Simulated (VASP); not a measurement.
# Mg (Fd-3m) in VASP: electric field gradients with PBEsol

Aim: the electric field gradients of Mg with PBEsol.

Program: VASP 6.6.1. These are calculated values, not measurements. Logs are shortened: lines on timing, memory, paths and dates and some standing lists are left out, and cuts for length are marked.

## Step 1: The cell of the first run

It takes space group Fd-3m (No. 227, cubic). Conventional cell: a = 6.121 Å, b = 6.121 Å, c = 6.121 Å, α = 90.00°, β = 90.00°, γ = 90.00°. Mg (site symmetry -43m) has 4 Mg at 2.65 Å within 3.5 Å.

This isn't the form of Mg at room conditions, which is hcp.

## Step 2: Electric field gradients, PBEsol

Contents of INCAR:

```
ALGO     = Normal         # electronic algorithm
EDIFF    = 1E-8           # SCF threshold, eV
ENCUT    = 520            # plane-wave cutoff, eV
GGA      = PS             # functional
GGA_COMPAT= F            
ISIF     = 2              # what is computed and relaxed
ISMEAR   = -1             # smearing method
LASPH    = T              # aspherical terms in the spheres
LCHARG   = F              # write CHGCAR
LEFG     = T            
LREAL    = F              # projectors in reciprocal space
LWAVE    = F              # write WAVECAR
NBANDS   = 9              # bands
NELM     = 120            # most SCF steps
PREC     = Accurate       # precision mode
SIGMA    = 0.05           # smearing width, eV
```

Contents of KPOINTS:

```
k-points
0
Gamma
  9 9 9
```

Contents of POSCAR:

```
Mg
1.0
    0.0000000000      3.0606187252      3.0606187252
    3.0606187252      0.0000000000      3.0606187252
    3.0606187252      3.0606187252      0.0000000000
Mg
2
Direct
   -0.1250000000     -0.1250000000     -0.1250000000
    0.1250000000      0.1250000000      0.1250000000
```

Potentials or basis: VASP PAW PBE potentials, release 64 (Mg).

Command:

```
> cat potpaw_PBE.64/Mg/POTCAR > POTCAR
> mpirun -np 1 vasp_std > vasp.out
```

OUTCAR:

```text
EDIFF = 1E-8
   ENCUT = 520
   GGA = PS
   ISIF = 2
   ISMEAR = -1
   LASPH = T
   LREAL = F
   NELM = 120
   PREC = Accurate

 ion  position               nearest neighbor table
   1  0.875  0.875  0.875-   2 2.65   2 2.65   2 2.65   2 2.65
   2  0.125  0.125  0.125-   1 2.65   1 2.65   1 2.65   1 2.65

  LATTYP: Found a face centered cubic cell.
 ALAT       =     6.1212374504

  Lattice vectors:

 A1 = (   0.0000000000,   3.0606187252,   3.0606187252)
 A2 = (   3.0606187252,   0.0000000000,   3.0606187252)
 A3 = (   3.0606187252,   3.0606187252,   0.0000000000)

Analysis of symmetry for initial positions (statically):
=====================================================================
 Subroutine PRICEL returns:
 Original cell was already a primitive cell.

 Routine SETGRP: Setting up the symmetry group for a
 face centered cubic supercell.

 Subroutine GETGRP returns: Found 48 space group operations
 (whereof 12 operations were pure point group operations)
 out of a pool of 48 trial point group operations.

The static configuration has the point symmetry D_3d.
 The point group associated with its full space group is O_h .

Analysis of symmetry for dynamics (positions and initial velocities):
=====================================================================
 Subroutine PRICEL returns:
 Original cell was already a primitive cell.

 Routine SETGRP: Setting up the symmetry group for a
 face centered cubic supercell.

 Subroutine GETGRP returns: Found 48 space group operations
 (whereof 12 operations were pure point group operations)
 out of a pool of 48 trial point group operations.

The dynamic configuration has the point symmetry D_3d.
 The point group associated with its full space group is O_h .

 Subroutine INISYM returns: Found 48 space group operations
 (whereof 12 operations are pure point group operations),
 and found     1 'primitive' translations

----------------------------------------------------------------------------------------

                                     Primitive cell

  volume of cell :      57.3400

  direct lattice vectors                    reciprocal lattice vectors
     0.000000000  3.060618725  3.060618725    -0.163365661  0.163365661  0.163365661
     3.060618725  0.000000000  3.060618725     0.163365661 -0.163365661  0.163365661
     3.060618725  3.060618725  0.000000000     0.163365661  0.163365661 -0.163365661

  length of vectors
     4.328368510  4.328368510  4.328368510     0.282957624  0.282957624  0.282957624

  position of ions in fractional coordinates (direct lattice)
     0.875000000  0.875000000  0.875000000
     0.125000000  0.125000000  0.125000000

  ion indices of the primitive-cell ions
   primitive index   ion index
                 1           1
                 2           2

----------------------------------------------------------------------------------------

 KPOINTS: k-points

Automatic generation of k-mesh.
 Grid dimensions read from file:
 generate k-points for:    9    9    9

 Generating k-lattice:

  Cartesian coordinates                     Fractional coordinates (reciprocal lattice)
    -0.018151740  0.018151740  0.018151740     0.111111111  0.000000000  0.000000000
     0.018151740 -0.018151740  0.018151740     0.000000000  0.111111111  0.000000000
     0.018151740  0.018151740 -0.018151740     0.000000000  0.000000000  0.111111111

  Length of vectors
     0.031439736  0.031439736  0.031439736

  Shift w.r.t. Gamma in fractional coordinates (k-lattice)
     0.000000000  0.000000000  0.000000000

 Subroutine IBZKPT returns following result:
 ===========================================

 Found     35 irreducible k-points:

 Following reciprocal coordinates:
            Coordinates               Weight
  0.000000  0.000000  0.000000      1.000000
  0.111111  0.000000  0.000000      8.000000
  0.222222  0.000000  0.000000      8.000000
  0.333333  0.000000  0.000000      8.000000
  0.444444  0.000000  0.000000      8.000000
  0.111111  0.111111  0.000000      6.000000
[... 16 lines left out ...]
 -0.333333  0.333333  0.000000     12.000000
  0.444444  0.444444  0.000000      6.000000
 [... further k-points ...]
   k-points           NKPTS =     35   k-points in BZ     NKDIM =     35   number of bands    NBANDS=      9
   number of dos      NEDOS =    301   number of ions     NIONS =      2
   total plane-waves  NPLWV =  32768
   dimension x,y,z NGX =    32 NGY =   32 NGZ =   32
   dimension x,y,z NGXF=    64 NGYF=   64 NGZF=   64
   ions per type =               2
   NGX,Y,Z   is equivalent  to a cutoff of  12.29, 12.29, 12.29 a.u.
   NGXF,Y,Z  is equivalent  to a cutoff of  24.58, 24.58, 24.58 a.u.
 SYSTEM =  unknown system
   PREC   = accura    normal or accurate (medium, high low for compatibility)
   ISTART =      0    job   : 0-new  1-cont  2-samecut
   ICHARG =      2    charge: 1-file 2-atom 10-const
   ISPIN  =      1    spin polarized calculation?
   LNONCOLLINEAR =      F non collinear calculations
   LSORBIT =      F    spin-orbit coupling
   LASPH  =      T    aspherical Exc in radial PAW
   ENCUT  =  520.0 eV  38.22 Ry    6.18 a.u.   8.05  8.05  8.05*2*pi/ulx,y,z
   NELM   =    120;   NELMIN=  2; NELMDL= -5     # of ELM steps
   EDIFF  = 0.1E-07   stopping-criterion for ELM
   LREAL  =      F    real-space projection
   EDIFFG = 0.1E-06   stopping-criterion for IOM
   NSW    =      0    number of steps for IOM
   IBRION =     -1    ionic relax: 0-MD 1-quasi-New 2-CG
   NFREE  =      0    steps in history (QN), initial steepest desc. (CG)
   ISIF   =      2    stress and relaxation
   ISYM   =      2    0-nonsym 1-usesym 2-fastsym
   POTIM  = 0.5000    time-step for ionic-motion
   TEBEG  =    0.0;   TEEND  =   0.0 temperature during run
   PSTRESS=    0.0 pullay stress
   NELECT =       4.0000    total number of electrons
   NUPDOWN=      -1.0000    fix difference up-down
   EMIN   =  10.00;   EMAX   =-10.00  energy-range for DOS
   EFERMI =   0.00;   METHOD = LEGACY
   ISMEAR =    -1;   SIGMA  =   0.05  broadening in eV -4-tet -1-fermi 0-gaus
   EFERMI_NEDOS =   21; number of points for ismear=-14 and -15
   IALGO  =     38    algorithm
   IMIX   =      4    mixing-type and parameters
     AMIX     =   0.40;   BMIX     =  1.00
     AMIX_MAG =   1.60;   BMIX_MAG =  1.00
  volume/ion in A,a.u.               =      28.67       193.47
  Fermi-wavevector in a.u.,A,eV,Ry     =   0.673921  1.273526  6.179350  0.454169
  Thomas-Fermi vector in A             =   1.750485
   LORBIT       =      0    0 simple, 1 ext, 2 COOP (PROOUT), +10 PAW based schemes
   GGA     = PS    functional components
   LHFCALC =     F    Hartree Fock is set to
   AEXX    =    0.0000 exact exchange contribution
   IVDW    =     0    specifies the selected vdW correction
   LEPSILON=     F    determine dielectric tensor
   LRPA    =     F    only Hartree local field effects (RPA)
 non-spin polarized calculation
  energy-cutoff  :      520.00
  volume of cell :       57.34
 maximum number of plane-waves:      1560
   NGX = 17   NGY = 17   NGZ = 17

 number of electron       4.0000000 magnetization

 Free energy of the ion-electron system (eV)
  ---------------------------------------------------
  ext. energy  EPLUGINS =         0.00000000
  ---------------------------------------------------
  free energy    TOTEN  =        -1.45966798 eV

  energy without entropy =       -1.45182525  energy(sigma->0) =       -1.45574662

 E-fermi :   1.3527     XC(G=0):  -7.7390

 val. band max:        1.1917776475   @ k =   0.3333   0.1111   0.0000
 cond. band min:       1.3536003179   @ k =  -0.3333   0.4444   0.2222
 fundamental gap:      0.1618226703
 Fermi energy:         1.3526639692

 k-point     1 :       0.0000    0.0000    0.0000
  band No.  band energies     occupation
      1      -4.7041      2.00000
      2       5.4327      0.00000
      3       5.4327      0.00000
      4       5.4327      0.00000
      5       6.4018      0.00000
      6       6.4018      0.00000
      7       6.4018      0.00000
      8       9.4659      0.00000
      9       9.4659      0.00000
[... 265 lines left out ...]
 k-point    24 :       0.4444    0.4444    0.0000
  band No.  band energies     occupation
      1      -1.6840      2.00000
      2      -0.0688      2.00000
      3       2.5502      0.00000
      4       2.5502      0.00000
      5       3.9810      0.00000
      6       4.0592      0.00000
      7      12.3294      0.00000
      8      12.3294      0.00000
      9      12.5635      0.00000

 [... further k-points ...]

------------------------ aborting loop because EDIFF is reached ----------------------------------------

  FORCE on cell =-STRESS in cart. coord.  units (eV):
  Direction    XX          YY          ZZ          XY          YZ          ZX
  --------------------------------------------------------------------------------------
  -------------------------------------------------------------------------------------
  Total        2.3785085      2.3785085      2.3785085      0.0000000      0.0000000      0.0000000
  in kB       66.4595805     66.4595805     66.4595805      0.0000000      0.0000000      0.0000000
  external PRESSURE =      66.4595805 kB  Pullay stress =       0.0000000 kB

 VOLUME and BASIS-vectors are now :
 -----------------------------------------------------------------------------
  energy-cutoff  :      520.00
  volume of cell :       57.34
      direct lattice vectors                 reciprocal lattice vectors
     0.000000000  3.060618725  3.060618725    -0.163365661  0.163365661  0.163365661
     3.060618725  0.000000000  3.060618725     0.163365661 -0.163365661  0.163365661
     3.060618725  3.060618725  0.000000000     0.163365661  0.163365661 -0.163365661

 POSITION                                       TOTAL-FORCE (eV/Angst)
 -----------------------------------------------------------------------------------
      5.35608      5.35608      5.35608        -0.000000      0.000000     -0.000000
      0.76515      0.76515      0.76515         0.000000     -0.000000      0.000000
 -----------------------------------------------------------------------------------
    total drift:                                0.000000      0.000000     -0.000000

  FREE ENERGIE OF THE ION-ELECTRON SYSTEM (eV)
  ---------------------------------------------------
  free  energy   TOTEN  =        -1.4596679811 eV

  energy  without entropy=       -1.4518252546  energy(sigma->0) =       -1.45574662

 Electric field gradients (V/A^2)
---------------------------------------------------------------------
 ion       V_xx      V_yy      V_zz      V_xy      V_xz      V_yz
---------------------------------------------------------------------
   1      -0.000    -0.000     0.000    -0.000    -0.000    -0.000
   2      -0.000    -0.000     0.000    -0.000    -0.000    -0.000
---------------------------------------------------------------------

 Electric field gradients after diagonalization (V/A^2)
 (convention: |V_zz| > |V_xx| > |V_yy|)
----------------------------------------------------------------------
 ion       V_xx      V_yy      V_zz     asymmetry (V_yy - V_xx)/ V_zz
----------------------------------------------------------------------
   1       0.000     0.000    -0.000       0.000
   2       0.000     0.000    -0.000       0.000
----------------------------------------------------------------------

           NMR quadrupolar parameters

 Cq : quadrupolar parameter    Cq=e*Q*V_zz/h
 eta: asymmetry parameters     (V_yy - V_xx)/ V_zz
 Q  : nuclear electric quadrupole moment in mb (millibarn)
----------------------------------------------------------------------
 ion       Cq(MHz)       eta       Q (mb)
----------------------------------------------------------------------
   1      -0.000       0.000       1.000
   2      -0.000       0.000       1.000
----------------------------------------------------------------------
```

It took 23 s on 1 thread of Intel Xeon (Emerald Rapids), shared host; peak memory 0.17 GiB.

Results:

- Free energy: -1.4597 eV
- Pressure: 6.6 GPa
- Band gap on the k mesh: zero (bands 2 and 3 overlap by 5.01 eV)
- Largest electric field gradient by atom: under 0.05 V/Å² on every atom

Levels at points of the mesh, in eV from the Fermi level:
```
           k point  band 1  band 2  band 3  band 4  band 5
(0.00, 0.00, 0.00)   -6.06    4.08    4.08    4.08    5.05
```

Caveat: the cell stands under pressure; the PAW data sets were made with another functional, which shifts forces and pressure a little.

The gap in the log of VASP goes by the Fermi energy; the results here count the filled bands.